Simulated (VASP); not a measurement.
Input of a VASP 6.6.1 run:

INCAR

```
  ALGO = Normal
  DIPOL = 0.5 0.5 0.373
  EDIFF = 1E-6
  ENCUT = 400
  GGA = PE
  GGA_COMPAT = False
  IDIPOL = 3
  ISIF = 2
  ISMEAR = 0
  LASPH = True
  LCHARG = True
  LDIPOL = True
  LELF = True
  LREAL = False
  LVACPOTAV = True
  LVHAR = True
  LWAVE = False
  NBANDS = 20
  NELM = 120
  NELMDL = -8
  PREC = Accurate
  SIGMA = 0.04
```

The input KPOINTS:

```
k-points
0
Gamma
  12 12 1
```

POSCAR

```
SnS2
1.0
    3.7126624175      0.0000000000      0.0000000000
   -1.8563312088      3.2152599692      0.0000000000
    0.0000000000      0.0000000000     24.3200000000
S Sn
2 1
Direct
    0.3333333333      0.6666666667      0.3124823985
    0.6666666667      0.3333333333      0.4329822184
    0.0000000000      0.0000000000      0.3726954952
```

Potentials or basis: VASP PAW PBE potentials, release 64 (S, Sn_d).

The run is started by

```console
$ cat potpaw_PBE.64/S/POTCAR potpaw_PBE.64/Sn_d/POTCAR > POTCAR
$ mpirun -np 1 vasp_std > vasp.out
```

**Question.** Predict the largest force.

**Answer.** 0.098 eV/Å.

**Question.** What does it give for the band gap on the k mesh?

**Answer.** 1.61 eV (least direct gap 1.82 eV).

Forces in eV/Å, atoms in the order of the input:
```
S    0.000  0.000 -0.098
S    0.000  0.000  0.083
Sn   0.000  0.000  0.016
```

Caveat: spin-orbit coupling is left out, which moves the levels of the heavy elements.

Cost: the PBE single point behind this (3 atoms in its input) took 48 s (wall time) on one MPI rank of Intel Xeon 8481C. The host was shared with other jobs.
